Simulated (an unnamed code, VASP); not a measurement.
# One calculation of PtS2, two programs

```
CELL_PARAMETERS angstrom
3.54153 0.00000 0.00000
-1.77076 3.06705 0.00000
0.00000 0.00000 22.46706
ATOMIC_POSITIONS crystal
S 0.66667 0.33333 0.20029
S 0.33333 0.66667 0.31083
S 0.33333 0.66667 0.47953
S 0.66667 0.33333 0.59007
Pt 0.00000 0.00000 0.25556
Pt 0.00000 0.00000 0.53480
```

Alike in both runs: task single point; functional PBE; dispersion D3(BJ); k mesh 9 × 9 × 1; occupations gaussian, width 0.05 eV; no spin polarisation.

|  | VASP | unnamed code |
| --- | --- | --- |
| version | VASP 6.6.1 | unnamed code |
| potentials or method | VASP PAW PBE potentials, release 64 (S, Pt) | scalar-relativistic, plane waves, PAW |
| plane-wave cutoff (eV) | 520 | 420 |
| valence electrons in the cell | 44 | 60 |

|  | VASP | unnamed code | unnamed code less VASP |
| --- | --- | --- | --- |
| gap on the k mesh at the Fermi level (eV) | 1.54 | 1.53 | -0.006 |
| least direct gap on the mesh (eV) | 1.63 | 1.62 | -0.006 |
| rms of the force components (eV/Å) | 0.020 | 0.015 | -0.0051 |

VASP's potentials hold 44 valence electrons a cell and the unnamed code's 60, so a difference there can come from the potentials and not from the codes.

Spin-orbit coupling is off throughout.

How long it took:

- unnamed code: 10 s of wall time on 1 thread of an Arm Neoverse V2, started by `dft run input.yaml --threads 1 --pin off --max-ram 3072MiB --backend cpu --events-out ev --progress --plain --runs-dir out`.

Each run was timed once on a host shared with other jobs, which can slow it. A run may also have computed things that aren't shown. The unnamed code was a development build.
